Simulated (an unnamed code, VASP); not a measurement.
# TiPtF6: VASP beside the unnamed code

The input POSCAR:

```
TiPtF6
1.0
    3.1790990091      1.8354536706      2.4761257091
   -3.1790990091      1.8354536706      2.4761257091
    0.0000000000     -3.6709073356      2.4761257132
Ti Pt F
1 1 6
Direct
    0.5000000000      0.5000000000      0.5000000000
    0.0000000000      0.0000000000      0.0000000000
    0.9252486421      0.3190340947      0.3190340947
    0.3190340947      0.9252486421      0.3190340947
    0.3190340947      0.3190340947      0.9252486421
    0.0747513579      0.6809659053      0.6809659053
    0.6809659053      0.0747513579      0.6809659053
    0.6809659053      0.6809659053      0.0747513579
```

INCAR.step1

```
SYSTEM = TiPtF6
PREC = Accurate
ENCUT = 770
ISMEAR = -1
SIGMA = 0.03
LREAL = .False.
LASPH = .True.
NELM = 120
NBANDS = 46
GGA = PE
ALGO = Normal
EDIFF = 1E-5
LWAVE = .True.
LCHARG = .False.
GGA_COMPAT = .False.
```

INCAR.step2

```
SYSTEM = TiPtF6
PREC = Accurate
ENCUT = 770
EDIFF = 1E-6
ISMEAR = -1
SIGMA = 0.03
LREAL = .False.
LASPH = .True.
NELM = 120
ALGO = Normal
ISIF = 2
LWAVE = .False.
LCHARG = .False.
METAGGA = R2SCAN
LMIXTAU = .True.
LUSE_VDW = .True.
IVDW_NL = 2
BPARAM = 11.95
CPARAM = 0.0093
NBANDS = 46
ISTART = 1
GGA_COMPAT = .False.
```

KPOINTS

```
regular mesh
0
Gamma
  6 6 6
  0 0 0
```

Input for the unnamed code:

```yaml
crystal:
  lattice:
    - [3.1790990091, 1.8354536706, 2.4761257091]
    - [-3.1790990091, 1.8354536706, 2.4761257091]
    - [0.0, -3.6709073356, 2.4761257132]
  atoms:
    - { symbol: Ti, position: [0.5, 0.5, 0.5] }
    - { symbol: Pt, position: [0.0, 0.0, 0.0] }
    - { symbol: F, position: [0.9252486421, 0.3190340947, 0.3190340947] }
    - { symbol: F, position: [0.3190340947, 0.9252486421, 0.3190340947] }
    - { symbol: F, position: [0.3190340947, 0.3190340947, 0.9252486421] }
    - { symbol: F, position: [0.0747513579, 0.6809659053, 0.6809659053] }
    - { symbol: F, position: [0.6809659053, 0.0747513579, 0.6809659053] }
    - { symbol: F, position: [0.6809659053, 0.6809659053, 0.0747513579] }
kpoints:
  mp_grid: { grid: [6, 6, 6] }
  band_path:
    path:
      - [0.0, 0.0, 0.0]
      - [0.5, 0.0, 0.0]
      - [0.5, -0.5, 0.5]
      - [0.469991017, -0.530008983, 0.469991017]
      - [0.5, -0.5, 0.0]
    npoints: 1
hamiltonian:
  xc: r2scan
  dispersion: rvv10
scf:
  occupations: { method: fermi_dirac, width: 0.03 }
  n_extra_bands: 6
output:
  forces: true
  stress: true
  eigenvalues: true
```

Alike in both runs: task single point; functional r2SCAN; dispersion rVV10; k mesh 6 × 6 × 6; occupations fermi-dirac, width 0.03 eV; no spin polarisation.

|  | VASP | unnamed code |
| --- | --- | --- |
| version | VASP 6.6.1 | unnamed code |
| potentials or method | VASP PAW PBE potentials, release 64 (Ti_sv, Pt_sv_GW, F) | plane waves, PAW |
| plane-wave cutoff (eV) | 770 | 500 |
| valence electrons in the cell | 72 | 72 |

VASP gave:

| Quantity | Value |
| --- | --- |
| pressure (GPa) | 0.2 |
| rms of the force components (eV/Å) | 0.029 |

Q: Which values does the unnamed code return?

A: Pressure (GPa): 0.0; rms of the force components (eV/Å): 0.001.

VASP's potentials were made for PBE, not for r2SCAN. Atom by atom the forces differ by 0.028 eV/Å (rms over components).

Neither program's run includes spin-orbit coupling.

Run times:

|  | VASP | unnamed code |
| --- | --- | --- |
| wall time | not given | 8.3 s |
| run on | 1 core | 4 threads |
| processor | Intel Xeon Platinum 8488C (Sapphire Rapids) | Arm Neoverse V2 |
| launch command | `mpirun -np 1 vasp_std > vasp.out` | `dft run input.yaml --threads 4 --pin off --max-ram 4608MiB --backend cpu --events-out ev --progress --plain --runs-dir out` |

Each run was timed once on a host shared with other jobs, which can slow it. A time includes anything else that the run computed. The unnamed code was a development build.
